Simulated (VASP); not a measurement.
Write the native input for VASP 6.6.1 that does the following.

```yaml
Task: single point
Functional: PBEsol
Potentials_or_basis: VASP PAW PBE potentials, release 64 (Cd, Zn, Te)
Cutoff: 400 eV
k_mesh: 6 × 6 × 1
Occupations: fermi-dirac, width 0.05 eV
Spin: no spin polarisation
Dipole_correction: no
Further_INCAR_settings: ALGO = Normal; EDIFF = 1e-06; NBANDS = 106
```

The structure of Zn2Cd3Te5 (an interface model) lies in POSCAR:

```
Zn2Cd3Te5
1.0
    3.0329650000      3.0329650000      0.0000000000
   -3.0329650000      3.0329650000      0.0000000000
    0.0000000000      0.0000000000     32.5522210000
Cd Zn Te
6 4 10
Direct
    0.0000000000      0.0000000000      0.0000000000
    0.0000000000      0.0000000000      0.2091040000
    0.0000000000      0.0000000000      0.4182070000
    0.5000000000      0.5000000000      0.1045520000
    0.5000000000      0.5000000000      0.3136550000
    0.5000000000      0.5000000000      0.5227590000
    0.0000000000      0.0000000000      0.6273110000
    0.0000000000      0.0000000000      0.8136550000
    0.5000000000      0.5000000000      0.7204830000
    0.5000000000      0.5000000000      0.9068280000
    0.5000000000      0.0000000000      0.0522760000
    0.5000000000      0.0000000000      0.2613800000
    0.5000000000      0.0000000000      0.4704830000
    0.5000000000      0.0000000000      0.6738970000
    0.5000000000      0.0000000000      0.8602420000
    0.0000000000      0.5000000000      0.1568280000
    0.0000000000      0.5000000000      0.3659310000
    0.0000000000      0.5000000000      0.5750350000
    0.0000000000      0.5000000000      0.7670690000
    0.0000000000      0.5000000000      0.9534140000
```

The input as run:

INCAR

```
SYSTEM = Zn2Cd3Te5
PREC = Accurate
ENCUT = 400
EDIFF = 1E-6
ISMEAR = -1
SIGMA = 0.05
LREAL = .FALSE.
LASPH = .TRUE.
NELM = 120
ALGO = Normal
ISIF = 2
LWAVE = .FALSE.
LCHARG = .FALSE.
GGA = PS
NBANDS = 106
GGA_COMPAT = .FALSE.
```

KPOINTS

```
regular mesh
0
G
  6 6 1
  0 0 0
```

Potentials or basis: VASP PAW PBE potentials, release 64 (Cd, Zn, Te).

Launch:

```bash
$ cat potpaw_PBE.64/Cd/POTCAR potpaw_PBE.64/Zn/POTCAR potpaw_PBE.64/Te/POTCAR > POTCAR
$ mpirun -np 1 vasp_std > vasp.out
```

It gave:

```
Pressure               : 2.7 GPa
Largest force          : 1.323 eV/Å
Band gap on the k mesh : 0.81 eV
```

Caveat: the PAW data sets were made with another functional, which shifts forces and pressure a little; spin-orbit coupling is left out, which moves the levels of the heavy elements.

Run time: 29 min on 1 thread of Intel Xeon 8259CL, on a shared host, peak memory 0.75 GiB.
